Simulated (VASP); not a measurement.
# S (Fm-3m) in VASP: further runs

S is run at these levels: PBEsol; tasks: relaxation of cell and atoms.

Program: VASP 6.6.1. These are calculated values, not measurements. Logs are shortened: lines on timing, memory, paths and dates and some standing lists are left out, and cuts for length are marked.

### 1 The cell of the first run

Symmetry: Fm-3m, No. 225, cubic system. The conventional cell has a = 3.108 Å, b = 3.108 Å, c = 3.108 Å, α = 90.00°, β = 90.00°, γ = 90.00°. S (site symmetry m-3m) has 12 S at 2.20 Å within 2.9 Å.

This isn't the form of S at room conditions, which is orthorhombic, of S8 rings.

### 2 Relaxation of cell and atoms, PBEsol, target pressure 250 GPa, at which the enthalpy is minimised

INCAR

```
PREC = Accurate ; ENCUT = 500
EDIFF = 1E-7 ; ISMEAR = -1
SIGMA = 0.08 ; LREAL = False
LASPH = True ; NELM = 120
ALGO = Normal ; ISIF = 3
LWAVE = False ; LCHARG = False
GGA = PS ; IBRION = 2
NSW = 60 ; EDIFFG = -0.005
PSTRESS = 2500.0 ; GGA_COMPAT = False
NELMIN = 4
```

KPOINTS

```
regular mesh
0
Gamma
  20 20 20
```

POSCAR

```
S
1.0
    0.0000000000      1.5541918291      1.5541918291
    1.5541918291      0.0000000000      1.5541918291
    1.5541918291      1.5541918291      0.0000000000
S
1
Direct
    0.0000000000      0.0000000000      0.0000000000
```

Potentials or basis: VASP PAW PBE potentials, release 64 (S).

Run with:

```bash
$ cat potpaw_PBE.64/S/POTCAR > POTCAR
$ mpirun -np 1 vasp_std > vasp.out
```

OUTCAR:

```text
PREC = Accurate
   ENCUT = 500
   EDIFF = 1E-7
   ISMEAR = -1
   LREAL = False
   LASPH = True
   NELM = 120
   ISIF = 3
   GGA = PS
   IBRION = 2
   NSW = 60
   EDIFFG = -0.005
   PSTRESS = 2500.0
   NELMIN = 4

 ion  position               nearest neighbor table
   1  0.000  0.000  0.000-

  LATTYP: Found a face centered cubic cell.
 ALAT       =     3.1083836582

  Lattice vectors:

 A1 = (   0.0000000000,   1.5541918291,   1.5541918291)
 A2 = (   1.5541918291,   0.0000000000,   1.5541918291)
 A3 = (   1.5541918291,   1.5541918291,   0.0000000000)

Analysis of symmetry for initial positions (statically):
=====================================================================
 Subroutine PRICEL returns:
 Original cell was already a primitive cell.

 Routine SETGRP: Setting up the symmetry group for a
 face centered cubic supercell.

 Subroutine GETGRP returns: Found 48 space group operations
 (whereof 48 operations were pure point group operations)
 out of a pool of 48 trial point group operations.

The static configuration has the point symmetry O_h .

Analysis of symmetry for dynamics (positions and initial velocities):
=====================================================================
 Subroutine PRICEL returns:
 Original cell was already a primitive cell.

 Routine SETGRP: Setting up the symmetry group for a
 face centered cubic supercell.

 Subroutine GETGRP returns: Found 48 space group operations
 (whereof 48 operations were pure point group operations)
 out of a pool of 48 trial point group operations.

The dynamic configuration has the point symmetry O_h .

 Subroutine INISYM returns: Found 48 space group operations
 (whereof 48 operations are pure point group operations),
 and found     1 'primitive' translations

----------------------------------------------------------------------------------------

                                     Primitive cell

  volume of cell :       7.5083

  direct lattice vectors                    reciprocal lattice vectors
     0.000000000  1.554191829  1.554191829    -0.321710609  0.321710609  0.321710609
     1.554191829  0.000000000  1.554191829     0.321710609 -0.321710609  0.321710609
     1.554191829  1.554191829  0.000000000     0.321710609  0.321710609 -0.321710609

  length of vectors
     2.197959163  2.197959163  2.197959163     0.557219120  0.557219120  0.557219120

  position of ions in fractional coordinates (direct lattice)
     0.000000000  0.000000000  0.000000000

  ion indices of the primitive-cell ions
   primitive index   ion index
                 1           1

----------------------------------------------------------------------------------------

 KPOINTS: regular mesh

Automatic generation of k-mesh.
 Grid dimensions read from file:
 generate k-points for:   20   20   20

 Generating k-lattice:

  Cartesian coordinates                     Fractional coordinates (reciprocal lattice)
    -0.016085530  0.016085530  0.016085530     0.050000000  0.000000000  0.000000000
     0.016085530 -0.016085530  0.016085530     0.000000000  0.050000000  0.000000000
     0.016085530  0.016085530 -0.016085530     0.000000000  0.000000000  0.050000000

  Length of vectors
     0.027860956  0.027860956  0.027860956

  Shift w.r.t. Gamma in fractional coordinates (k-lattice)
     0.000000000  0.000000000  0.000000000

 Subroutine IBZKPT returns following result:
 ===========================================

 Found    256 irreducible k-points:

 Following reciprocal coordinates:
            Coordinates               Weight
  0.000000  0.000000  0.000000      1.000000
  0.050000  0.000000  0.000000      8.000000
  0.100000  0.000000  0.000000      8.000000
  0.150000  0.000000  0.000000      8.000000
  0.200000  0.000000  0.000000      8.000000
  0.250000  0.000000  0.000000      8.000000
[... 16 lines left out ...]
 -0.400000  0.050000  0.000000     24.000000
 -0.350000  0.050000  0.000000     24.000000
 [... further k-points ...]
   k-points           NKPTS =    256   k-points in BZ     NKDIM =    256   number of bands    NBANDS=      7
   number of dos      NEDOS =    301   number of ions     NIONS =      1
   total plane-waves  NPLWV =   4096
   dimension x,y,z NGX =    16 NGY =   16 NGZ =   16
   dimension x,y,z NGXF=    32 NGYF=   32 NGZF=   32
   ions per type =               1
   NGX,Y,Z   is equivalent  to a cutoff of  12.10, 12.10, 12.10 a.u.
   NGXF,Y,Z  is equivalent  to a cutoff of  24.20, 24.20, 24.20 a.u.
 SYSTEM =  unknown system
   PREC   = accura    normal or accurate (medium, high low for compatibility)
   ISTART =      0    job   : 0-new  1-cont  2-samecut
   ICHARG =      2    charge: 1-file 2-atom 10-const
   ISPIN  =      1    spin polarized calculation?
   LNONCOLLINEAR =      F non collinear calculations
   LSORBIT =      F    spin-orbit coupling
   LASPH  =      T    aspherical Exc in radial PAW
   ENCUT  =  500.0 eV  36.75 Ry    6.06 a.u.   4.01  4.01  4.01*2*pi/ulx,y,z
   NELM   =    120;   NELMIN=  4; NELMDL= -5     # of ELM steps
   EDIFF  = 0.1E-06   stopping-criterion for ELM
   LREAL  =      F    real-space projection
   EDIFFG = -.5E-02   stopping-criterion for IOM
   NSW    =     60    number of steps for IOM
   IBRION =      2    ionic relax: 0-MD 1-quasi-New 2-CG
   NFREE  =      1    steps in history (QN), initial steepest desc. (CG)
   ISIF   =      3    stress and relaxation
   ISYM   =      2    0-nonsym 1-usesym 2-fastsym
   POTIM  = 0.5000    time-step for ionic-motion
   TEBEG  =    0.0;   TEEND  =   0.0 temperature during run
   PSTRESS= 2500.0 pullay stress
   NELECT =       6.0000    total number of electrons
   NUPDOWN=      -1.0000    fix difference up-down
   EMIN   =  10.00;   EMAX   =-10.00  energy-range for DOS
   EFERMI =   0.00;   METHOD = LEGACY
   ISMEAR =    -1;   SIGMA  =   0.08  broadening in eV -4-tet -1-fermi 0-gaus
   EFERMI_NEDOS =   21; number of points for ismear=-14 and -15
   IALGO  =     38    algorithm
   IMIX   =      4    mixing-type and parameters
     AMIX     =   0.40;   BMIX     =  1.00
     AMIX_MAG =   1.60;   BMIX_MAG =  1.00
  volume/ion in A,a.u.               =       7.51        50.67
  Fermi-wavevector in a.u.,A,eV,Ry     =   1.519185  2.870843 31.401194  2.307923
  Thomas-Fermi vector in A             =   2.628205
   LORBIT       =      0    0 simple, 1 ext, 2 COOP (PROOUT), +10 PAW based schemes
   GGA     = PS    functional components
   LHFCALC =     F    Hartree Fock is set to
   AEXX    =    0.0000 exact exchange contribution
   IVDW    =     0    specifies the selected vdW correction
   LEPSILON=     F    determine dielectric tensor
   LRPA    =     F    only Hartree local field effects (RPA)
 conjugate gradient relaxation of ions
 non-spin polarized calculation
  energy-cutoff  :      500.00
  volume of cell :        7.51
 maximum number of plane-waves:       200
   NGX =  9   NGY =  9   NGZ =  9

--------------------------------------- Ionic step        1  -------------------------------------------

 number of electron       5.9999998 magnetization

 Free energy of the ion-electron system (eV)
  ---------------------------------------------------
  ext. energy  EPLUGINS =         0.00000000
  ---------------------------------------------------
  free energy    TOTEN  =        -0.01735401 eV

  energy without entropy =       -0.01019593  energy(sigma->0) =       -0.01377497

------------------------ aborting loop because EDIFF is reached ----------------------------------------

  FORCE on cell =-STRESS in cart. coord.  units (eV):
  Direction    XX          YY          ZZ          XY          YZ          ZX
  --------------------------------------------------------------------------------------
  -------------------------------------------------------------------------------------
  Total       11.7604736     11.7604736     11.7604736      0.0000000      0.0000000     -0.0000000
  in kB     2509.5250335   2509.5250335   2509.5250335      0.0000000      0.0000000     -0.0000000
  external PRESSURE =       9.5250335 kB  Pullay stress =    2500.0000000 kB
[... 59 lines left out ...]
  enthalpy is  TOTEN    =        11.6990055167 eV   P V=       11.7916869081

--------------------------------------- Ionic step        3  -------------------------------------------

 number of electron       5.9999998 magnetization

 Free energy of the ion-electron system (eV)
  ---------------------------------------------------
  ext. energy  EPLUGINS =         0.00000000
  ---------------------------------------------------
  free energy    TOTEN  =        -0.03083450 eV

  energy without entropy =       -0.02368597  energy(sigma->0) =       -0.02726023

 E-fermi :  22.1113     XC(G=0): -14.9883

 val. band max:       22.1026376508   @ k =   0.5000   0.3000   0.0000
 cond. band min:      22.1137739840   @ k =   0.3500   0.2500   0.0500
 fundamental gap:      0.0111363332
 Fermi energy:        22.1112945058

 k-point     1 :       0.0000    0.0000    0.0000
  band No.  band energies     occupation
      1      -5.4462      2.00000
      2      31.9519      0.00000
      3      31.9519      0.00000
      4      31.9519      0.00000
      5      34.4152      0.00000
      6      34.4152      0.00000
      7      34.4152      0.00000
[... 221 lines left out ...]
 k-point    24 :      -0.3500    0.0500    0.0000
  band No.  band energies     occupation
      1       0.4657      2.00000
      2      11.6757      2.00000
      3      26.5752      0.00000
      4      28.8993      0.00000
      5      33.7238      0.00000
      6      34.5511      0.00000
      7      37.0841      0.00000

 [... further k-points ...]

------------------------ aborting loop because EDIFF is reached ----------------------------------------

  FORCE on cell =-STRESS in cart. coord.  units (eV):
  Direction    XX          YY          ZZ          XY          YZ          ZX
  --------------------------------------------------------------------------------------
  -------------------------------------------------------------------------------------
  Total       11.7293845     11.7293845     11.7293845      0.0000000     -0.0000000      0.0000000
  in kB     2500.0199235   2500.0199235   2500.0199235      0.0000000     -0.0000000      0.0000000
  external PRESSURE =       0.0199235 kB  Pullay stress =    2500.0000000 kB
[... 16 lines left out ...]
  FREE ENERGIE OF THE ION-ELECTRON SYSTEM (eV)
  ---------------------------------------------------
  free  energy   TOTEN  =        -0.0308344950 eV

  energy  without entropy=       -0.0236859749  energy(sigma->0) =       -0.02726023

  enthalpy is  TOTEN    =        11.6984565655 eV   P V=       11.7292910605

 reached required accuracy - stopping structural energy minimisation
```

Wall time 11 s (1 thread of Intel Xeon 8481C, shared host); peak memory 0.12 GiB.

What came out:

| Property | Result |
| --- | --- |
| Free energy | -0.0308 eV |
| Relaxed volume | 7.52 Å³/atom |
| Relaxed cell | a = 2.199 Å, b = 2.199 Å, c = 2.199 Å, α = 60.00°, β = 60.00°, γ = 60.00° |
| Space group after relaxing (to 0.1 Å) | Fm-3m (No. 225) |
| Energy change on relaxing (the run minimises the enthalpy) | -13.5 meV/atom |
| Ionic steps | 3 |
| Pressure after relaxing | 250.0 GPa |
| Band gap on the k mesh | zero (bands 3 and 4 overlap by 17.93 eV) |

The path:
| step | energy change (eV) | largest force (eV/Å) | pressure (GPa) | volume (Å³) |
| --- | --- | --- | --- | --- |
| 1 | 0.0000 | 0.0000 | 250.95 | 7.51 |
| 2 | -0.0753 | 0.0000 | 245.62 | 7.56 |
| 3 | -0.0135 | 0.0000 | 250.00 | 7.52 |

Final structure:
```
S
1.0
     0.00000    1.55479    1.55479
     1.55479    0.00000    1.55479
     1.55479    1.55479    0.00000
S
1
Direct
  0.00000 0.00000 0.00000
```

Caveat: the cell is relaxed towards a set pressure, so the run minimises the enthalpy, not the energy; the PAW data sets were made with another functional, which shifts forces and pressure a little.

### 3 Relaxation of cell and atoms, PBEsol

This run uses another cell than the first one, of 17.00 Å³/atom.

INCAR

```
ALGO = Normal ; EDIFF = 1E-7
EDIFFG = -0.005 ; ENCUT = 500
GGA = PS ; GGA_COMPAT = False
IBRION = 2 ; ISIF = 3
ISMEAR = -1 ; LASPH = True
LCHARG = False ; LREAL = False
LWAVE = False ; NELM = 120
NELMIN = 4 ; NSW = 60
PREC = Accurate ; SIGMA = 0.08
```

KPOINTS

```
k-points
0
Gamma
  17 17 17
```

POSCAR

```
S
1.0
    0.0000000000      2.0408275510      2.0408275510
    2.0408275510      0.0000000000      2.0408275510
    2.0408275510      2.0408275510      0.0000000000
S
1
Direct
    0.0000000000      0.0000000000      0.0000000000
```

Potentials or basis: VASP PAW PBE potentials, release 64 (S).

Run with:

```bash
$ cat potpaw_PBE.64/S/POTCAR > POTCAR
$ mpirun -np 1 vasp_std > vasp.out
```

OUTCAR:

```text
EDIFF = 1E-7
   EDIFFG = -0.005
   ENCUT = 500
   GGA = PS
   IBRION = 2
   ISIF = 3
   ISMEAR = -1
   LASPH = True
   LREAL = False
   NELM = 120
   NELMIN = 4
   NSW = 60
   PREC = Accurate

 ion  position               nearest neighbor table
   1  0.000  0.000  0.000-

  LATTYP: Found a face centered cubic cell.
 ALAT       =     4.0816551020

  Lattice vectors:

 A1 = (   0.0000000000,   2.0408275510,   2.0408275510)
 A2 = (   2.0408275510,   0.0000000000,   2.0408275510)
 A3 = (   2.0408275510,   2.0408275510,   0.0000000000)

Analysis of symmetry for initial positions (statically):
=====================================================================
 Subroutine PRICEL returns:
 Original cell was already a primitive cell.

 Routine SETGRP: Setting up the symmetry group for a
 face centered cubic supercell.

 Subroutine GETGRP returns: Found 48 space group operations
 (whereof 48 operations were pure point group operations)
 out of a pool of 48 trial point group operations.

The static configuration has the point symmetry O_h .

Analysis of symmetry for dynamics (positions and initial velocities):
=====================================================================
 Subroutine PRICEL returns:
 Original cell was already a primitive cell.

 Routine SETGRP: Setting up the symmetry group for a
 face centered cubic supercell.

 Subroutine GETGRP returns: Found 48 space group operations
 (whereof 48 operations were pure point group operations)
 out of a pool of 48 trial point group operations.

The dynamic configuration has the point symmetry O_h .

 Subroutine INISYM returns: Found 48 space group operations
 (whereof 48 operations are pure point group operations),
 and found     1 'primitive' translations

----------------------------------------------------------------------------------------
[... 122 lines left out ...]
 conjugate gradient relaxation of ions
 non-spin polarized calculation
  energy-cutoff  :      500.00
  volume of cell :       17.00
 maximum number of plane-waves:       445
 NGX is ok and might be reduce to    24

--------------------------------------- Ionic step        1  -------------------------------------------

 number of electron       6.0000001 magnetization

 Free energy of the ion-electron system (eV)
  ---------------------------------------------------
  ext. energy  EPLUGINS =         0.00000000
  ---------------------------------------------------
  free energy    TOTEN  =        -3.27725262 eV

  energy without entropy =       -3.25676569  energy(sigma->0) =       -3.26700915

------------------------ aborting loop because EDIFF is reached ----------------------------------------

  FORCE on cell =-STRESS in cart. coord.  units (eV):
  Direction    XX          YY          ZZ          XY          YZ          ZX
  --------------------------------------------------------------------------------------
  -------------------------------------------------------------------------------------
  Total       -0.9857022     -0.9857022     -0.9857022      0.0000000     -0.0000000      0.0000000
  in kB      -92.8982219    -92.8982219    -92.8982219      0.0000000     -0.0000000      0.0000000
  external PRESSURE =     -92.8982219 kB  Pullay stress =       0.0000000 kB
[... 57 lines left out ...]
--------------------------------------- Ionic step        3  -------------------------------------------

 number of electron       6.0000001 magnetization

 Free energy of the ion-electron system (eV)
  ---------------------------------------------------
  ext. energy  EPLUGINS =         0.00000000
  ---------------------------------------------------
  free energy    TOTEN  =        -3.34415899 eV

  energy without entropy =       -3.32695729  energy(sigma->0) =       -3.33555814

 E-fermi :   8.2599     XC(G=0): -11.5851

 val. band max:        8.2540769521   @ k =   0.1765   0.0000   0.0000
 cond. band min:       8.2967055210   @ k =   0.3529   0.2941   0.0000
 fundamental gap:      0.0426285689
 Fermi energy:         8.2599081187

 k-point     1 :       0.0000    0.0000    0.0000
  band No.  band energies     occupation
      1      -9.0675      2.00000
      2      11.8185      0.00000
      3      11.8185      0.00000
      4      11.8185      0.00000
      5      20.4068      0.00000
      6      20.4068      0.00000
      7      20.4068      0.00000
[... 221 lines left out ...]
 k-point    24 :      -0.1176    0.0588    0.0000
  band No.  band energies     occupation
      1      -8.5175      2.00000
      2       9.3963      0.00000
      3      10.8158      0.00000
      4      11.6997      0.00000
      5      19.7155      0.00000
      6      20.9866      0.00000
      7      21.3567      0.00000

 [... further k-points ...]

------------------------ aborting loop because EDIFF is reached ----------------------------------------

  FORCE on cell =-STRESS in cart. coord.  units (eV):
  Direction    XX          YY          ZZ          XY          YZ          ZX
  --------------------------------------------------------------------------------------
  -------------------------------------------------------------------------------------
  Total        0.0030075      0.0030075      0.0030075     -0.0000000     -0.0000000      0.0000000
  in kB        0.3226652      0.3226652      0.3226652     -0.0000000     -0.0000000      0.0000000
  external PRESSURE =       0.3226652 kB  Pullay stress =       0.0000000 kB
[... 16 lines left out ...]
  FREE ENERGIE OF THE ION-ELECTRON SYSTEM (eV)
  ---------------------------------------------------
  free  energy   TOTEN  =        -3.3441589925 eV

  energy  without entropy=       -3.3269572947  energy(sigma->0) =       -3.33555814

 reached required accuracy - stopping structural energy minimisation
```

It took 28 s on 1 thread of Intel Xeon (Emerald Rapids), shared host; peak memory 0.14 GiB.

What came out:

| Item | Value |
| --- | --- |
| Free energy | -3.3442 eV |
| Relaxed volume | 14.93 Å³/atom |
| Relaxed cell | a = 2.764 Å, b = 2.764 Å, c = 2.764 Å, α = 60.00°, β = 60.00°, γ = 60.00° |
| Space group after relaxing (to 0.1 Å) | Fm-3m (No. 225) |
| Energy gained by relaxing | 66.9 meV/atom |
| Ionic steps | 3 |
| Pressure after relaxing | 0.0 GPa |
| Band gap on the k mesh | zero (bands 3 and 4 overlap by 6.20 eV) |

The path:
```tsv
step	energy change (eV)	largest force (eV/Å)	pressure (GPa)	volume (Å³)
1	0.0000	0.0000	-9.29	17.00
2	-0.0656	0.0000	1.65	14.69
3	-0.0669	0.0000	0.03	14.93
```

Final structure:
```yaml
crystal:
  lattice:
    - [0.00000, 1.95453, 1.95453]
    - [1.95453, 0.00000, 1.95453]
    - [1.95453, 1.95453, 0.00000]
  atoms:
    - { symbol: S, position: [0.00000, 0.00000, 0.00000] }
```

Levels at points of the mesh, in eV from the Fermi level:
```
           k point  band 1  band 2  band 3  band 4  band 5  band 6
(0.00, 0.00, 0.00)  -17.33    3.56    3.56    3.56   12.15   12.15
```

Caveat: the PAW data sets were made with another functional, which shifts forces and pressure a little.

The gap in the log of VASP goes by the Fermi energy; the results here count the filled bands.